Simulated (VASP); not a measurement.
# GdN (Fm-3m) in VASP: single point with PBE+U

Aim: the single point of GdN with PBE+U.

Everything below comes from runs of VASP 6.6.1. Logs are shortened: lines on timing, memory, paths and dates and some standing lists are left out, and cuts for length are marked.

### Step 1. The cell of the first run

Symmetry: Fm-3m, No. 225, cubic system. The conventional cell has a = 5.002 Å, b = 5.002 Å, c = 5.002 Å, α = 90.00°, β = 90.00°, γ = 90.00°. Within 3.3 Å of Gd (site symmetry m-3m) lie 6 N at 2.50 Å. N (site symmetry m-3m) has 6 Gd at 2.50 Å within 3.3 Å.

### Step 2. Single point, PBE+U

File INCAR:

```
PREC = Accurate
ENCUT = 520
EDIFF = 1E-6
ISMEAR = 0
SIGMA = 0.05
LREAL = F
LASPH = T
NELM = 150
ALGO = Normal
ISIF = 2
LWAVE = F
LCHARG = F
LMAXMIX = 6
LDAU = T
LDAUTYPE = 2
LDAUL = 3 -1
LDAUU = 6 0
LDAUJ = 0 0
LDAUPRINT = 1
GGA = PE
NBANDS = 18
```

File KPOINTS:

```
Automatic mesh
0
Gamma
  10 10 10
```

File POSCAR:

```
GdN
1.0
    0.0000000000      2.5011167844      2.5011167844
    2.5011167844      0.0000000000      2.5011167844
    2.5011167844      2.5011167844      0.0000000000
Gd N
1 1
Direct
    0.5000000000      0.5000000000      0.5000000000
    0.0000000000      0.0000000000      0.0000000000
```

Potentials or basis: VASP PAW PBE potentials, release 64 (Gd, N).

The run is started by

```bash
$ cat potpaw_PBE.64/Gd/POTCAR potpaw_PBE.64/N/POTCAR > POTCAR
$ mpirun -np 1 vasp_std > vasp.out
```

OUTCAR:

```text
PREC = Accurate
   ENCUT = 520
   EDIFF = 1E-6
   ISMEAR = 0
   LREAL = F
   LASPH = T
   NELM = 150
   ISIF = 2
   GGA = PE

 ion  position               nearest neighbor table
   1  0.500  0.500  0.500-   2 2.50   2 2.50   2 2.50   2 2.50   2 2.50   2 2.50
   2  0.000  0.000  0.000-   1 2.50   1 2.50   1 2.50   1 2.50   1 2.50   1 2.50

  LATTYP: Found a face centered cubic cell.
 ALAT       =     5.0022335688

  Lattice vectors:

 A1 = (   0.0000000000,   2.5011167844,   2.5011167844)
 A2 = (   2.5011167844,   0.0000000000,   2.5011167844)
 A3 = (   2.5011167844,   2.5011167844,   0.0000000000)

Analysis of symmetry for initial positions (statically):
=====================================================================
 Subroutine PRICEL returns:
 Original cell was already a primitive cell.

 Routine SETGRP: Setting up the symmetry group for a
 face centered cubic supercell.

 Subroutine GETGRP returns: Found 48 space group operations
 (whereof 48 operations were pure point group operations)
 out of a pool of 48 trial point group operations.

The static configuration has the point symmetry O_h .

Analysis of symmetry for dynamics (positions and initial velocities):
=====================================================================
 Subroutine PRICEL returns:
 Original cell was already a primitive cell.

 Routine SETGRP: Setting up the symmetry group for a
 face centered cubic supercell.

[... 176 lines left out ...]
  o =  0.1792  v =  0.0000  0.0000  0.0000 -0.1356  0.6067 -0.0000 -0.7833  0.0000  0.0000  0.0000  0.0000  0.0000  0.0000  0.0000      0.0000  0.0000  0.0000  0.0000  0.0000  0.0000  0.0000  0.0000  0.0000  0.0000  0.0000  0.0000  0.0000  0.0000
  o =  0.1792  v =  0.0000  0.0000  0.0000  0.0000  0.0000  0.0000  0.0000 -0.7906  0.0000 -0.6124 -0.0000  0.0000 -0.0000 -0.0000      0.0000  0.0000  0.0000  0.0000  0.0000  0.0000  0.0000  0.0000  0.0000  0.0000  0.0000  0.0000  0.0000  0.0000
  o =  0.1792  v = -0.7906  0.0000 -0.6124 -0.0000  0.0000 -0.0000 -0.0000  0.0000  0.0000  0.0000  0.0000  0.0000  0.0000  0.0000      0.0000  0.0000  0.0000  0.0000  0.0000  0.0000  0.0000  0.0000  0.0000  0.0000  0.0000  0.0000  0.0000  0.0000
  o =  0.1792  v =  0.0000  0.0000  0.0000  0.0000  0.0000  0.0000  0.0000  0.0000  0.0000 -0.0000  0.9642  0.1623 -0.0000 -0.2095      0.0000  0.0000  0.0000  0.0000  0.0000  0.0000  0.0000  0.0000  0.0000  0.0000  0.0000  0.0000  0.0000  0.0000
  o =  0.1792  v =  0.0000  0.0000 -0.0000  0.9908  0.0830 -0.0000 -0.1072  0.0000  0.0000  0.0000  0.0000  0.0000  0.0000  0.0000      0.0000  0.0000  0.0000  0.0000  0.0000  0.0000  0.0000  0.0000  0.0000  0.0000  0.0000  0.0000  0.0000  0.0000
  o =  0.9875  v =  0.0000  0.0000  0.0000 -0.0000 -0.0013 -1.0000 -0.0010  0.0000  0.0000  0.0000  0.0000  0.0000  0.0000  0.0000      0.0000  0.0000  0.0000  0.0000  0.0000  0.0000  0.0000  0.0000  0.0000  0.0000  0.0000  0.0000  0.0000  0.0000
  o =  0.9875  v =  0.0000  0.0000  0.0000  0.0000  0.0000  0.0000  0.0000  0.0000 -0.0000  0.0000 -0.0000 -0.0010 -1.0000 -0.0008      0.0000  0.0000  0.0000  0.0000  0.0000  0.0000  0.0000  0.0000  0.0000  0.0000  0.0000  0.0000  0.0000  0.0000
  o =  0.9875  v =  0.0000 -0.0000  0.0000 -0.0000 -0.7906  0.0017 -0.6124  0.0000  0.0000  0.0000  0.0000  0.0000  0.0000  0.0000      0.0000  0.0000  0.0000  0.0000  0.0000  0.0000  0.0000  0.0000  0.0000  0.0000  0.0000  0.0000  0.0000  0.0000
  o =  0.9875  v =  0.0000  0.0000  0.0000  0.0000  0.0000  0.0000  0.0000  0.0000 -0.0000  0.0000 -0.0000 -0.7906  0.0013 -0.6124      0.0000  0.0000  0.0000  0.0000  0.0000  0.0000  0.0000  0.0000  0.0000  0.0000  0.0000  0.0000  0.0000  0.0000
  o =  0.9875  v = -0.6124  0.0000  0.7906  0.0000 -0.0000  0.0000  0.0000  0.0000  0.0000  0.0000  0.0000  0.0000  0.0000  0.0000      0.0000  0.0000  0.0000  0.0000  0.0000  0.0000  0.0000  0.0000  0.0000  0.0000  0.0000  0.0000  0.0000  0.0000
  o =  0.9875  v =  0.0000  0.0000  0.0000  0.0000  0.0000  0.0000  0.0000 -0.6124  0.0000  0.7906  0.0000 -0.0000  0.0000  0.0000      0.0000  0.0000  0.0000  0.0000  0.0000  0.0000  0.0000  0.0000  0.0000  0.0000  0.0000  0.0000  0.0000  0.0000

 number of electron      22.9999991 magnetization

 Free energy of the ion-electron system (eV)
  ---------------------------------------------------
  ext. energy  EPLUGINS =         0.00000000
  ---------------------------------------------------
  free energy    TOTEN  =       -11.94285476 eV

  energy without entropy =      -11.91793551  energy(sigma->0) =      -11.93039514

 E-fermi :   4.3302     XC(G=0): -11.5887

 val. band max:        4.3294009172   @ k =  -0.4000   0.3000   0.1000
 cond. band min:       4.3319348691   @ k =  -0.4000   0.3000   0.0000
 fundamental gap:      0.0025339518
 Fermi energy:         4.3301657055

 k-point     1 :       0.0000    0.0000    0.0000
  band No.  band energies     occupation
      1     -38.6351      2.00000
      2     -15.9756      2.00000
      3     -15.9756      2.00000
      4     -15.9756      2.00000
      5      -9.2854      2.00000
      6      -0.4563      2.00000
[... 481 lines left out ...]
      5      -8.5914      2.00000
      6      -0.5910      2.00000
[... 10 lines left out ...]
     17      10.0649      0.00000
     18      10.6716      0.00000

 [... further k-points ...]

------------------------ aborting loop because EDIFF is reached ----------------------------------------

  FORCE on cell =-STRESS in cart. coord.  units (eV):
  Direction    XX          YY          ZZ          XY          YZ          ZX
  --------------------------------------------------------------------------------------
  -------------------------------------------------------------------------------------
  Total       -1.2711720     -1.2711720     -1.2711720     -0.0000000     -0.0000000      0.0000000
  in kB      -65.0853109    -65.0853109    -65.0853109     -0.0000000     -0.0000000      0.0000000
  external PRESSURE =     -65.0853109 kB  Pullay stress =       0.0000000 kB

 VOLUME and BASIS-vectors are now :
 -----------------------------------------------------------------------------
  energy-cutoff  :      520.00
  volume of cell :       31.29
      direct lattice vectors                 reciprocal lattice vectors
     0.000000000  2.501116784  2.501116784    -0.199910697  0.199910697  0.199910697
     2.501116784  0.000000000  2.501116784     0.199910697 -0.199910697  0.199910697
     2.501116784  2.501116784  0.000000000     0.199910697  0.199910697 -0.199910697

 POSITION                                       TOTAL-FORCE (eV/Angst)
 -----------------------------------------------------------------------------------
      2.50112      2.50112      2.50112        -0.000000      0.000000     -0.000000
      0.00000      0.00000      0.00000         0.000000     -0.000000      0.000000
 -----------------------------------------------------------------------------------
    total drift:                                0.000000      0.000000      0.000000

  FREE ENERGIE OF THE ION-ELECTRON SYSTEM (eV)
  ---------------------------------------------------
  free  energy   TOTEN  =       -11.9428547619 eV

  energy  without entropy=      -11.9179355115  energy(sigma->0) =      -11.93039514
```

stdout:

```text
POSCAR found type information on POSCAR GdN
 POSCAR found :  2 types and       2 ions
 scaLAPACK will be used
 LDA part: xc-table for (Slater+PW92), standard interpolation
 POSCAR, INCAR and KPOINTS ok, starting setup
 FFT: planning ... GRIDC
 FFT: planning ... GRID_SOFT
 FFT: planning ... GRID
 WAVECAR not read
 entering main loop
```

Wall time 2.5 min (1 thread of Intel Xeon Platinum 8259CL at 2.50GHz (Skylake/Cascade Lake), shared host); peak memory 0.19 GiB.

What came out:

```yaml
Free_energy: -11.9429 eV
Pressure: -6.5 GPa
Band_gap_on_the_k_mesh: zero (an odd number of electrons rules out a gap without spin polarisation)
```

Levels at points of the mesh, in eV from the Fermi level:
```
           k point  band 7  band 8  band 9  band 10  band 11  band 12  band 13  band 14  band 15  band 16
(0.00, 0.00, 0.00)   -4.79   -4.79   -1.64    -1.64    -1.64     1.02     1.02     1.02     1.17     2.43
(0.50, 0.00, 0.00)   -4.92   -4.78   -4.73    -3.06    -3.06     0.01     0.09     0.09     1.42     4.79
(0.50, 0.50, 0.00)   -4.95   -4.92   -1.91    -1.31    -1.31    -0.57     0.03     0.47     0.47     1.52
```

Eigenvalues of the final occupation matrices:
| site | spin | trace | eigenvalues |
| --- | --- | --- | --- |
| site 1 f | 1 | 3.50 | 0.00 0.18 0.18 0.18 0.99 0.99 0.99 |
| site 1 f | 2 | 3.50 | 0.00 0.18 0.18 0.18 0.99 0.99 0.99 |

Caveat: the cell stands under tension; spin-orbit coupling is left out, which moves the levels of the heavy elements; the run has no spin polarisation; U without spin polarisation on a metal has little footing. Spin polarisation is off, so any magnetic state and its effect on volume and gap are missing.
